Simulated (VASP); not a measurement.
# Pd (Im-3m) in VASP: further runs

Runs on Pd. Level: PBEsol. Tasks: single point.

All numbers are computed with VASP 6.6.1; they aren't measurements. Logs are shortened: lines on timing, memory, paths and dates and some standing lists are left out, and cuts for length are marked.

## (1) The cell of the first run

It takes space group Im-3m (No. 229, cubic). Conventional cell: a = 2.730 Å, b = 2.730 Å, c = 2.730 Å, α = 90.00°, β = 90.00°, γ = 90.00°. Pd (site symmetry m-3m) has 14 Pd at 2.36 to 2.73 Å within 3.1 Å.

This isn't the form of Pd at room conditions, which is fcc.

## (2) Single point, PBEsol

INCAR reads:

```
PREC     = Accurate       # precision mode
ENCUT    = 500            # plane-wave cutoff, eV
EDIFF    = 1E-6           # SCF threshold, eV
ISMEAR   = -1             # smearing method
SIGMA    = 0.05           # smearing width, eV
LREAL    = F              # projectors in reciprocal space
LASPH    = T              # aspherical terms in the spheres
NELM     = 120            # most SCF steps
ALGO     = Normal         # electronic algorithm
ISIF     = 2              # what is computed and relaxed
LWAVE    = F              # write WAVECAR
LCHARG   = F              # write CHGCAR
GGA      = PS             # functional
NBANDS   = 11             # bands
GGA_COMPAT= F
```

KPOINTS reads:

```
regular mesh
0
Gamma
  20 20 20
```

POSCAR reads:

```
Pd
1.0
   -1.3649060681      1.3649060681      1.3649060681
    1.3649060681     -1.3649060681      1.3649060681
    1.3649060681      1.3649060681     -1.3649060681
Pd
1
Direct
    0.0000000000      0.0000000000      0.0000000000
```

Potentials or basis: VASP PAW PBE potentials, release 64 (Pd).

Launch:

```sh
cat potpaw_PBE.64/Pd/POTCAR > POTCAR
mpirun -np 1 vasp_std > vasp.out
```

OUTCAR:

```text
PREC = Accurate
   ENCUT = 500
   EDIFF = 1E-6
   ISMEAR = -1
   LREAL = F
   LASPH = T
   NELM = 120
   ISIF = 2
   GGA = PS

 ion  position               nearest neighbor table
   1  0.000  0.000  0.000-

  LATTYP: Found a body centered cubic cell.
 ALAT       =     2.7298121362

  Lattice vectors:

 A1 = (  -1.3649060681,   1.3649060681,   1.3649060681)
 A2 = (   1.3649060681,  -1.3649060681,   1.3649060681)
 A3 = (   1.3649060681,   1.3649060681,  -1.3649060681)

Analysis of symmetry for initial positions (statically):
=====================================================================
 Subroutine PRICEL returns:
 Original cell was already a primitive cell.

 Routine SETGRP: Setting up the symmetry group for a
 body centered cubic supercell.

 Subroutine GETGRP returns: Found 48 space group operations
 (whereof 48 operations were pure point group operations)
 out of a pool of 48 trial point group operations.

The static configuration has the point symmetry O_h .

Analysis of symmetry for dynamics (positions and initial velocities):
=====================================================================
 Subroutine PRICEL returns:
 Original cell was already a primitive cell.

 Routine SETGRP: Setting up the symmetry group for a
 body centered cubic supercell.

 Subroutine GETGRP returns: Found 48 space group operations
 (whereof 48 operations were pure point group operations)
 out of a pool of 48 trial point group operations.

The dynamic configuration has the point symmetry O_h .

 Subroutine INISYM returns: Found 48 space group operations
 (whereof 48 operations are pure point group operations),
 and found     1 'primitive' translations

----------------------------------------------------------------------------------------

                                     Primitive cell

  volume of cell :      10.1711

  direct lattice vectors                    reciprocal lattice vectors
    -1.364906068  1.364906068  1.364906068     0.000000000  0.366325575  0.366325575
     1.364906068 -1.364906068  1.364906068     0.366325575  0.000000000  0.366325575
     1.364906068  1.364906068 -1.364906068     0.366325575  0.366325575  0.000000000

  length of vectors
     2.364086658  2.364086658  2.364086658     0.518062596  0.518062596  0.518062596

  position of ions in fractional coordinates (direct lattice)
     0.000000000  0.000000000  0.000000000

  ion indices of the primitive-cell ions
   primitive index   ion index
                 1           1

----------------------------------------------------------------------------------------

 KPOINTS: regular mesh

Automatic generation of k-mesh.
 Grid dimensions read from file:
 generate k-points for:   20   20   20

 Generating k-lattice:

  Cartesian coordinates                     Fractional coordinates (reciprocal lattice)
     0.000000000  0.018316279  0.018316279     0.050000000  0.000000000  0.000000000
     0.018316279  0.000000000  0.018316279     0.000000000  0.050000000  0.000000000
     0.018316279  0.018316279  0.000000000     0.000000000  0.000000000  0.050000000

  Length of vectors
     0.025903130  0.025903130  0.025903130

  Shift w.r.t. Gamma in fractional coordinates (k-lattice)
     0.000000000  0.000000000  0.000000000

 Subroutine IBZKPT returns following result:
 ===========================================

 Found    256 irreducible k-points:

 Following reciprocal coordinates:
            Coordinates               Weight
  0.000000  0.000000  0.000000      1.000000
  0.050000  0.000000  0.000000     12.000000
  0.100000  0.000000  0.000000     12.000000
  0.150000  0.000000  0.000000     12.000000
  0.200000  0.000000  0.000000     12.000000
  0.250000  0.000000  0.000000     12.000000
[... 16 lines left out ...]
  0.200000  0.100000  0.000000     48.000000
  0.250000  0.100000  0.000000     48.000000
 [... further k-points ...]
   k-points           NKPTS =    256   k-points in BZ     NKDIM =    256   number of bands    NBANDS=     11
   number of dos      NEDOS =    301   number of ions     NIONS =      1
   total plane-waves  NPLWV =   5832
   dimension x,y,z NGX =    18 NGY =   18 NGZ =   18
   dimension x,y,z NGXF=    36 NGYF=   36 NGZF=   36
   ions per type =               1
   NGX,Y,Z   is equivalent  to a cutoff of  12.66, 12.66, 12.66 a.u.
   NGXF,Y,Z  is equivalent  to a cutoff of  25.32, 25.32, 25.32 a.u.
 SYSTEM =  unknown system
   PREC   = accura    normal or accurate (medium, high low for compatibility)
   ISTART =      0    job   : 0-new  1-cont  2-samecut
   ICHARG =      2    charge: 1-file 2-atom 10-const
   ISPIN  =      1    spin polarized calculation?
   LNONCOLLINEAR =      F non collinear calculations
   LSORBIT =      F    spin-orbit coupling
   LASPH  =      T    aspherical Exc in radial PAW
   ENCUT  =  500.0 eV  36.75 Ry    6.06 a.u.   4.31  4.31  4.31*2*pi/ulx,y,z
   NELM   =    120;   NELMIN=  2; NELMDL= -5     # of ELM steps
   EDIFF  = 0.1E-05   stopping-criterion for ELM
   LREAL  =      F    real-space projection
   EDIFFG = 0.1E-04   stopping-criterion for IOM
   NSW    =      0    number of steps for IOM
   IBRION =     -1    ionic relax: 0-MD 1-quasi-New 2-CG
   NFREE  =      0    steps in history (QN), initial steepest desc. (CG)
   ISIF   =      2    stress and relaxation
   ISYM   =      2    0-nonsym 1-usesym 2-fastsym
   POTIM  = 0.5000    time-step for ionic-motion
   TEBEG  =    0.0;   TEEND  =   0.0 temperature during run
   PSTRESS=    0.0 pullay stress
   NELECT =      10.0000    total number of electrons
   NUPDOWN=      -1.0000    fix difference up-down
   EMIN   =  10.00;   EMAX   =-10.00  energy-range for DOS
   EFERMI =   0.00;   METHOD = LEGACY
   ISMEAR =    -1;   SIGMA  =   0.05  broadening in eV -4-tet -1-fermi 0-gaus
   EFERMI_NEDOS =   21; number of points for ismear=-14 and -15
   IALGO  =     38    algorithm
   IMIX   =      4    mixing-type and parameters
     AMIX     =   0.40;   BMIX     =  1.00
     AMIX_MAG =   1.60;   BMIX_MAG =  1.00
  volume/ion in A,a.u.               =      10.17        68.64
  Fermi-wavevector in a.u.,A,eV,Ry     =   1.627866  3.076221 36.054741  2.649949
  Thomas-Fermi vector in A             =   2.720591
   LORBIT       =      0    0 simple, 1 ext, 2 COOP (PROOUT), +10 PAW based schemes
   GGA     = PS    functional components
   LHFCALC =     F    Hartree Fock is set to
   AEXX    =    0.0000 exact exchange contribution
   IVDW    =     0    specifies the selected vdW correction
   LEPSILON=     F    determine dielectric tensor
   LRPA    =     F    only Hartree local field effects (RPA)
 non-spin polarized calculation
  energy-cutoff  :      500.00
  volume of cell :       10.17
 maximum number of plane-waves:       276
 NGX is ok and might be reduce to    18

 number of electron      10.0000000 magnetization

 number of electron       9.9999997 magnetization

 Free energy of the ion-electron system (eV)
  ---------------------------------------------------
  ext. energy  EPLUGINS =         0.00000000
  ---------------------------------------------------
  free energy    TOTEN  =        -4.08770938 eV

  energy without entropy =       -4.08374990  energy(sigma->0) =       -4.08572964

 E-fermi :  17.3607     XC(G=0): -15.8054

 val. band max:       17.3565934715   @ k =  -0.2500   0.3500   0.0500
 cond. band min:      17.4097655054   @ k =  -0.4500   0.4500   0.4500
 fundamental gap:      0.0531720339
 Fermi energy:        17.3606889250

 k-point     1 :       0.0000    0.0000    0.0000
  band No.  band energies     occupation
      1       6.9144      2.00000
      2      12.1144      2.00000
      3      12.1144      2.00000
      4      12.1144      2.00000
      5      15.5812      2.00000
      6      15.5812      2.00000
      7      36.6941      0.00000
      8      36.6941      0.00000
      9      36.6941      0.00000
     10      42.0784      0.00000
     11      49.5869      0.00000

 k-point     2 :       0.0500    0.0000    0.0000
  band No.  band energies     occupation
      1       7.0524      2.00000
      2      12.0506      2.00000
      3      12.1129      2.00000
      4      12.2340      2.00000
      5      15.4940      2.00000
      6      15.5848      2.00000
      7      36.7748      0.00000
      8      36.8616      0.00000
      9      36.9100      0.00000
     10      42.0762      0.00000
     11      48.8923      0.00000

 k-point     3 :       0.1000    0.0000    0.0000
  band No.  band energies     occupation
      1       7.4470      2.00000
      2      11.8694      2.00000
      3      12.1048      2.00000
      4      12.5879      2.00000
      5      15.2814      2.00000
      6      15.5980      2.00000
      7      36.9596      0.00000
      8      37.2590      0.00000
      9      37.5444      0.00000
     10      42.0689      0.00000
     11      47.4181      0.00000

 k-point     4 :       0.1500    0.0000    0.0000
  band No.  band energies     occupation
      1       8.0270      2.00000
      2      11.5978      2.00000
      3      12.1018      2.00000
      4      13.1612      2.00000
      5      15.0618      2.00000
      6      15.6265      2.00000
      7      37.0626      0.00000
      8      37.5757      0.00000
      9      38.5590      0.00000
     10      42.0552      0.00000
     11      46.1573      0.00000
[... 239 lines left out ...]
 k-point    22 :       0.1500    0.1000    0.0000
  band No.  band energies     occupation
      1       8.9613      2.00000
      2      11.3501      2.00000
      3      11.7106      2.00000
      4      14.5269      2.00000
      5      14.7425      2.00000
      6      15.8709      2.00000
      7      37.0366      0.00000
      8      37.4798      0.00000
      9      39.4347      0.00000
     10      42.0200      0.00000
     11      45.6008      0.00000

 k-point    23 :       0.2000    0.1000    0.0000
  band No.  band energies     occupation
      1       9.3177      2.00000
      2      11.0109      2.00000
      3      12.0198      2.00000
      4      14.7472      2.00000
      5      15.5510      2.00000
      6      16.0614      2.00000
      7      36.2966      0.00000
      8      36.4239      0.00000
      9      40.6896      0.00000
     10      41.9931      0.00000
     11      44.5616      0.00000

 k-point    24 :       0.2500    0.1000    0.0000
  band No.  band energies     occupation
      1       9.2775      2.00000
      2      10.6917      2.00000
      3      12.7764      2.00000
      4      14.9083      2.00000
      5      16.0498      2.00000
      6      16.9153      1.99973
      7      34.7533      0.00000
      8      35.4410      0.00000
      9      41.6450      0.00000
     10      42.1254      0.00000
     11      43.1633      0.00000

 [... further k-points ...]

------------------------ aborting loop because EDIFF is reached ----------------------------------------

  FORCE on cell =-STRESS in cart. coord.  units (eV):
  Direction    XX          YY          ZZ          XY          YZ          ZX
  --------------------------------------------------------------------------------------
  -------------------------------------------------------------------------------------
  Total       12.0578266     12.0578266     12.0578266     -0.0000000     -0.0000000      0.0000000
  in kB     1899.3776808   1899.3776808   1899.3776808     -0.0000000     -0.0000000      0.0000000
  external PRESSURE =    1899.3776808 kB  Pullay stress =       0.0000000 kB

 VOLUME and BASIS-vectors are now :
 -----------------------------------------------------------------------------
  energy-cutoff  :      500.00
  volume of cell :       10.17
      direct lattice vectors                 reciprocal lattice vectors
    -1.364906068  1.364906068  1.364906068     0.000000000  0.366325575  0.366325575
     1.364906068 -1.364906068  1.364906068     0.366325575  0.000000000  0.366325575
     1.364906068  1.364906068 -1.364906068     0.366325575  0.366325575  0.000000000

 POSITION                                       TOTAL-FORCE (eV/Angst)
 -----------------------------------------------------------------------------------
      0.00000      0.00000      0.00000         0.000000     -0.000000      0.000000
 -----------------------------------------------------------------------------------
    total drift:                                0.000000      0.000000      0.000000

  FREE ENERGIE OF THE ION-ELECTRON SYSTEM (eV)
  ---------------------------------------------------
  free  energy   TOTEN  =        -4.0877093753 eV

  energy  without entropy=       -4.0837498991  energy(sigma->0) =       -4.08572964
```

It used 14 s of CPU time on 1 thread of Intel Xeon 8259CL, with other jobs on the host.

What came out:

```yaml
Free_energy: -4.0877 eV
Pressure: 189.9 GPa
Band_gap_on_the_k_mesh: zero (bands 5 and 6 overlap by 3.24 eV)
```

Caveat: the cell stands under pressure; the PAW data sets were made with another functional, which shifts forces and pressure a little.

## (3) Single point, PBEsol

INCAR reads:

```
SYSTEM = Pd
  ALGO = Normal
  EDIFF = 1E-6
  ENCUT = 500
  GGA = PS
  GGA_COMPAT = .FALSE.
  ISIF = 2
  ISMEAR = -1
  LASPH = .TRUE.
  LCHARG = .TRUE.
  LELF = .TRUE.
  LREAL = .FALSE.
  LVHAR = .TRUE.
  LWAVE = .FALSE.
  NBANDS = 11
  NELM = 120
  PREC = Accurate
  SIGMA = 0.05
```

KPOINTS reads:

```
k-points
0
G
  20 20 20
  0 0 0
```

POSCAR reads:

```
Pd
1.0
   -1.3650778418      1.3650778418      1.3650778418
    1.3650778418     -1.3650778418      1.3650778418
    1.3650778418      1.3650778418     -1.3650778418
Pd
1
Direct
    0.0000000000      0.0000000000      0.0000000000
```

Potentials or basis: VASP PAW PBE potentials, release 64 (Pd).

Launch:

```sh
cat potpaw_PBE.64/Pd/POTCAR > POTCAR
mpirun -np 1 vasp_std > vasp.out
```

Run time: 23 s. Hardware: 1 thread of Intel Xeon 8259CL, shared host; peak memory 0.14 GiB.

The run converged. Its results:

* Free energy: -4.0923 eV
* Pressure: 189.6 GPa
* Band gap on the k mesh: zero (bands 5 and 6 overlap by 3.24 eV)

Levels at points of the mesh, in eV from the Fermi level:
```
           k point  band 1  band 2  band 3  band 4  band 5  band 6  band 7  band 8  band 9  band 10
(0.00, 0.00, 0.00)  -10.44   -5.24   -5.24   -5.24   -1.78   -1.78   19.33   19.33   19.33    24.72
(0.50, 0.00, 0.00)   -9.16   -7.42   -1.79   -1.20    0.78    1.30   12.00   15.27   21.87    24.72
(0.50, 0.50, 0.50)   -9.48   -9.48    0.53    0.53    0.53   10.76   10.76   10.76   23.29    23.29
```

Caveat: the cell stands under pressure; the PAW data sets were made with another functional, which shifts forces and pressure a little.

The gap in the log of VASP goes by the Fermi energy; the results here count the filled bands.